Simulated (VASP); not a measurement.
# BaTiO3 (Pm-3m) in VASP: single point with LDA

Aim: the single point of BaTiO3 with LDA.

Program: VASP 6.6.1. These are calculated values, not measurements. Logs are shortened: lines on timing, memory, paths and dates and some standing lists are left out, and cuts for length are marked.

## Step 1: The cell of the first run

It takes space group Pm-3m (No. 221, cubic). The conventional cell has a = 3.935 Å, b = 3.935 Å, c = 3.935 Å, α = 90.00°, β = 90.00°, γ = 90.00°. Ba (site symmetry m-3m) has 12 O at 2.78 Å and 8 Ti at 3.41 Å within 3.7 Å. O (site symmetry 4/mmm) has 2 Ti at 1.97 Å within 2.6 Å. Ti (site symmetry m-3m) has 6 O at 1.97 Å within 2.6 Å.

## Step 2: Single point, LDA

The input, INCAR:

```
PREC = Accurate
ENCUT = 600
EDIFF = 1E-6
ISMEAR = 0
SIGMA = 0.1
LREAL = F
LASPH = T
NELM = 120
ALGO = Normal
ISIF = 2
LWAVE = F
LCHARG = F
GGA = CA
NBANDS = 28
GGA_COMPAT = F
```

The input, KPOINTS:

```
regular mesh
0
Gamma
  4 4 4
```

The input, POSCAR:

```
BaTiO3
1.0
    3.9351220001      0.0000000000      0.0000000000
    0.0000000000      3.9351220001      0.0000000000
    0.0000000000      0.0000000000      3.9351220001
Ba O Ti
1 3 1
Direct
    0.0000000000      0.0000000000      0.0000000000
    0.5000000000      0.5000000000      0.0000000000
    0.0000000000      0.5000000000      0.5000000000
    0.5000000000      0.0000000000      0.5000000000
    0.5000000000      0.5000000000      0.5000000000
```

Potentials or basis: VASP PAW LDA potentials, release 64 (Ba_sv, O, Ti_sv).

Launch:

```sh
cat potpaw_LDA.64/Ba_sv/POTCAR potpaw_LDA.64/O/POTCAR potpaw_LDA.64/Ti_sv/POTCAR > POTCAR
mpirun -np 1 vasp_std > vasp.out
```

OUTCAR:

```text
PREC = Accurate
   ENCUT = 600
   EDIFF = 1E-6
   ISMEAR = 0
   LREAL = F
   LASPH = T
   NELM = 120
   ISIF = 2
   GGA = CA

 ion  position               nearest neighbor table
   1  0.000  0.000  0.000-   2 2.78   3 2.78   4 2.78   3 2.78   4 2.78   2 2.78   3 2.78   3 2.78
                             2 2.78   4 2.78   4 2.78   2 2.78   5 3.41   5 3.41   5 3.41   5 3.41
   2  0.500  0.500  0.000-   5 1.97   5 1.97   1 2.78   1 2.78   1 2.78   1 2.78
   3  0.000  0.500  0.500-   5 1.97   5 1.97   1 2.78   1 2.78   1 2.78   1 2.78
   4  0.500  0.000  0.500-   5 1.97   5 1.97   1 2.78   1 2.78   1 2.78   1 2.78
   5  0.500  0.500  0.500-   2 1.97   3 1.97   4 1.97   2 1.97   4 1.97   3 1.97   1 3.41   1 3.41
                             1 3.41   1 3.41   1 3.41   1 3.41   1 3.41   1 3.41

  LATTYP: Found a simple cubic cell.
 ALAT       =     3.9351220001

  Lattice vectors:

 A1 = (   3.9351220001,   0.0000000000,   0.0000000000)
 A2 = (   0.0000000000,   3.9351220001,   0.0000000000)
 A3 = (   0.0000000000,   0.0000000000,   3.9351220001)

Analysis of symmetry for initial positions (statically):
=====================================================================
 Subroutine PRICEL returns:
 Original cell was already a primitive cell.

 Routine SETGRP: Setting up the symmetry group for a
 simple cubic supercell.

 Subroutine GETGRP returns: Found 48 space group operations
 (whereof 48 operations were pure point group operations)
 out of a pool of 48 trial point group operations.

The static configuration has the point symmetry O_h .

Analysis of symmetry for dynamics (positions and initial velocities):
=====================================================================
 Subroutine PRICEL returns:
 Original cell was already a primitive cell.

 Routine SETGRP: Setting up the symmetry group for a
 simple cubic supercell.

 Subroutine GETGRP returns: Found 48 space group operations
 (whereof 48 operations were pure point group operations)
 out of a pool of 48 trial point group operations.

The dynamic configuration has the point symmetry O_h .

 Subroutine INISYM returns: Found 48 space group operations
 (whereof 48 operations are pure point group operations),
 and found     1 'primitive' translations

----------------------------------------------------------------------------------------

                                     Primitive cell

  volume of cell :      60.9361

  direct lattice vectors                    reciprocal lattice vectors
     3.935122000  0.000000000  0.000000000     0.254121727  0.000000000  0.000000000
     0.000000000  3.935122000  0.000000000     0.000000000  0.254121727  0.000000000
     0.000000000  0.000000000  3.935122000     0.000000000  0.000000000  0.254121727

  length of vectors
     3.935122000  3.935122000  3.935122000     0.254121727  0.254121727  0.254121727

  position of ions in fractional coordinates (direct lattice)
     0.000000000  0.000000000  0.000000000
     0.500000000  0.500000000  0.000000000
     0.000000000  0.500000000  0.500000000
     0.500000000  0.000000000  0.500000000
     0.500000000  0.500000000  0.500000000

  ion indices of the primitive-cell ions
   primitive index   ion index
                 1           1
                 2           2
                 3           3
                 4           4
                 5           5

----------------------------------------------------------------------------------------

 KPOINTS: regular mesh

Automatic generation of k-mesh.
 Grid dimensions read from file:
 generate k-points for:    4    4    4

 Generating k-lattice:

  Cartesian coordinates                     Fractional coordinates (reciprocal lattice)
     0.063530432  0.000000000  0.000000000     0.250000000  0.000000000  0.000000000
     0.000000000  0.063530432  0.000000000     0.000000000  0.250000000  0.000000000
     0.000000000  0.000000000  0.063530432     0.000000000  0.000000000  0.250000000

  Length of vectors
     0.063530432  0.063530432  0.063530432

  Shift w.r.t. Gamma in fractional coordinates (k-lattice)
     0.000000000  0.000000000  0.000000000

 Subroutine IBZKPT returns following result:
 ===========================================

 Found     10 irreducible k-points:

 Following reciprocal coordinates:
            Coordinates               Weight
  0.000000  0.000000  0.000000      1.000000
  0.250000  0.000000  0.000000      6.000000
  0.500000  0.000000  0.000000      3.000000
  0.250000  0.250000  0.000000     12.000000
  0.500000  0.250000  0.000000     12.000000
  0.500000  0.500000  0.000000      3.000000
  0.250000  0.250000  0.250000      8.000000
  0.500000  0.250000  0.250000     12.000000
  0.500000  0.500000  0.250000      6.000000
  0.500000  0.500000  0.500000      1.000000
   k-points           NKPTS =     10   k-points in BZ     NKDIM =     10   number of bands    NBANDS=     28
   number of dos      NEDOS =    301   number of ions     NIONS =      5
   total plane-waves  NPLWV =  32768
   dimension x,y,z NGX =    32 NGY =   32 NGZ =   32
   dimension x,y,z NGXF=    64 NGYF=   64 NGZF=   64
   ions per type =               1   3   1
   NGX,Y,Z   is equivalent  to a cutoff of  13.52, 13.52, 13.52 a.u.
   NGXF,Y,Z  is equivalent  to a cutoff of  27.04, 27.04, 27.04 a.u.
 SYSTEM =  unknown system
   PREC   = accura    normal or accurate (medium, high low for compatibility)
   ISTART =      0    job   : 0-new  1-cont  2-samecut
   ICHARG =      2    charge: 1-file 2-atom 10-const
   ISPIN  =      1    spin polarized calculation?
   LNONCOLLINEAR =      F non collinear calculations
   LSORBIT =      F    spin-orbit coupling
   LASPH  =      T    aspherical Exc in radial PAW
   ENCUT  =  600.0 eV  44.10 Ry    6.64 a.u.   7.86  7.86  7.86*2*pi/ulx,y,z
   NELM   =    120;   NELMIN=  2; NELMDL= -5     # of ELM steps
   EDIFF  = 0.1E-05   stopping-criterion for ELM
   LREAL  =      F    real-space projection
   EDIFFG = 0.1E-04   stopping-criterion for IOM
   NSW    =      0    number of steps for IOM
   IBRION =     -1    ionic relax: 0-MD 1-quasi-New 2-CG
   NFREE  =      0    steps in history (QN), initial steepest desc. (CG)
   ISIF   =      2    stress and relaxation
   ISYM   =      2    0-nonsym 1-usesym 2-fastsym
   POTIM  = 0.5000    time-step for ionic-motion
   TEBEG  =    0.0;   TEEND  =   0.0 temperature during run
   PSTRESS=    0.0 pullay stress
   NELECT =      40.0000    total number of electrons
   NUPDOWN=      -1.0000    fix difference up-down
   EMIN   =  10.00;   EMAX   =-10.00  energy-range for DOS
   EFERMI =   0.00;   METHOD = LEGACY
   ISMEAR =     0;   SIGMA  =   0.10  broadening in eV -4-tet -1-fermi 0-gaus
   EFERMI_NEDOS =   21; number of points for ismear=-14 and -15
   IALGO  =     38    algorithm
   IMIX   =      4    mixing-type and parameters
     AMIX     =   0.40;   BMIX     =  1.00
     AMIX_MAG =   1.60;   BMIX_MAG =  1.00
  volume/ion in A,a.u.               =      12.19        82.24
  Fermi-wavevector in a.u.,A,eV,Ry     =   1.422776  2.688657 27.542171  2.024292
  Thomas-Fermi vector in A             =   2.543444
   LORBIT       =      0    0 simple, 1 ext, 2 COOP (PROOUT), +10 PAW based schemes
   GGA     = CA    functional components
   LHFCALC =     F    Hartree Fock is set to
   AEXX    =    0.0000 exact exchange contribution
   IVDW    =     0    specifies the selected vdW correction
   LEPSILON=     F    determine dielectric tensor
   LRPA    =     F    only Hartree local field effects (RPA)
 non-spin polarized calculation
 Gauss-broadening in eV      SIGMA  =   0.10
  energy-cutoff  :      600.00
  volume of cell :       60.94
 maximum number of plane-waves:      2048
 NGX is ok and might be reduce to    32
   NGX = 15   NGY = 15   NGZ = 15

 number of electron      39.9999974 magnetization

 Free energy of the ion-electron system (eV)
  ---------------------------------------------------
  ext. energy  EPLUGINS =         0.00000000
  ---------------------------------------------------
  free energy    TOTEN  =       -44.13835699 eV

  energy without entropy =      -44.13835699  energy(sigma->0) =      -44.13835699

 E-fermi :   4.4628     XC(G=0): -11.9998

 val. band max:        3.9363490423   @ k =   0.5000   0.5000   0.5000
 cond. band min:       5.6678137539   @ k =   0.0000   0.0000   0.0000
 fundamental gap:      1.7314647116
 Fermi energy:         4.4627843350

 k-point     1 :       0.0000    0.0000    0.0000
  band No.  band energies     occupation
      1     -51.7619      2.00000
      2     -28.4070      2.00000
      3     -28.4070      2.00000
      4     -28.4070      2.00000
      5     -20.6232      2.00000
      6     -12.7564      2.00000
[... 20 lines left out ...]
     27       8.8894      0.00000
     28      11.7165      0.00000

 k-point     2 :       0.2500    0.0000    0.0000
  band No.  band energies     occupation
      1     -51.7611      2.00000
      2     -28.4420      2.00000
      3     -28.4055      2.00000
      4     -28.4055      2.00000
      5     -20.5430      2.00000
      6     -12.8915      2.00000
[... 20 lines left out ...]
     27      10.1165      0.00000
     28      12.5088      0.00000

 k-point     3 :       0.5000    0.0000    0.0000
  band No.  band energies     occupation
      1     -51.7604      2.00000
      2     -28.4766      2.00000
      3     -28.4041      2.00000
      4     -28.4041      2.00000
      5     -20.4597      2.00000
      6     -13.1218      2.00000
[... 20 lines left out ...]
     27      11.7169      0.00000
     28      12.2868      0.00000

 k-point     4 :       0.2500    0.2500    0.0000
  band No.  band energies     occupation
      1     -51.7604      2.00000
      2     -28.4407      2.00000
      3     -28.4392      2.00000
      4     -28.4041      2.00000
      5     -20.4780      2.00000
      6     -12.7804      2.00000
[... 144 lines left out ...]
     27      12.4258      0.00000
     28      12.4658      0.00000

 k-point     9 :       0.5000    0.5000    0.2500
  band No.  band energies     occupation
      1     -51.7582      2.00000
      2     -28.4695      2.00000
      3     -28.4695      2.00000
      4     -28.4347      2.00000
      5     -20.3175      2.00000
      6     -12.1059      2.00000
[... 20 lines left out ...]
     27      12.2608      0.00000
     28      12.2608      0.00000

 k-point    10 :       0.5000    0.5000    0.5000
  band No.  band energies     occupation
      1     -51.7575      2.00000
      2     -28.4677      2.00000
      3     -28.4677      2.00000
      4     -28.4677      2.00000
      5     -20.2733      2.00000
      6     -11.7506      2.00000
[... 20 lines left out ...]
     27      12.1851      0.00000
     28      12.1851      0.00000

------------------------ aborting loop because EDIFF is reached ----------------------------------------

  FORCE on cell =-STRESS in cart. coord.  units (eV):
  Direction    XX          YY          ZZ          XY          YZ          ZX
  --------------------------------------------------------------------------------------
  -------------------------------------------------------------------------------------
  Total        0.8871065      0.8871065      0.8871065      0.0000000      0.0000000     -0.0000000
  in kB       23.3244684     23.3244684     23.3244684      0.0000000      0.0000000     -0.0000000
  external PRESSURE =      23.3244684 kB  Pullay stress =       0.0000000 kB

 VOLUME and BASIS-vectors are now :
 -----------------------------------------------------------------------------
  energy-cutoff  :      600.00
  volume of cell :       60.94
      direct lattice vectors                 reciprocal lattice vectors
     3.935122000  0.000000000  0.000000000     0.254121727  0.000000000  0.000000000
     0.000000000  3.935122000  0.000000000     0.000000000  0.254121727  0.000000000
     0.000000000  0.000000000  3.935122000     0.000000000  0.000000000  0.254121727

 POSITION                                       TOTAL-FORCE (eV/Angst)
 -----------------------------------------------------------------------------------
      0.00000      0.00000      0.00000         0.000000      0.000000      0.000000
      1.96756      1.96756      0.00000         0.000000      0.000000      0.000000
      0.00000      1.96756      1.96756         0.000000      0.000000      0.000000
      1.96756      0.00000      1.96756         0.000000      0.000000      0.000000
      1.96756      1.96756      1.96756         0.000000      0.000000      0.000000
 -----------------------------------------------------------------------------------
    total drift:                                0.000000     -0.000000     -0.000000

  FREE ENERGIE OF THE ION-ELECTRON SYSTEM (eV)
  ---------------------------------------------------
  free  energy   TOTEN  =       -44.1383569939 eV

  energy  without entropy=      -44.1383569939  energy(sigma->0) =      -44.13835699
```

It took 23 s on 1 thread of Intel Xeon (Emerald Rapids), shared host; peak memory 0.16 GiB.

What came out:

* Free energy: -44.1384 eV
* Pressure: 2.3 GPa
* Band gap on the k mesh: 1.73 eV (least direct gap 1.82 eV)

Caveat: spin-orbit coupling is left out, which moves the levels of the heavy elements. A k mesh can miss the band edges.
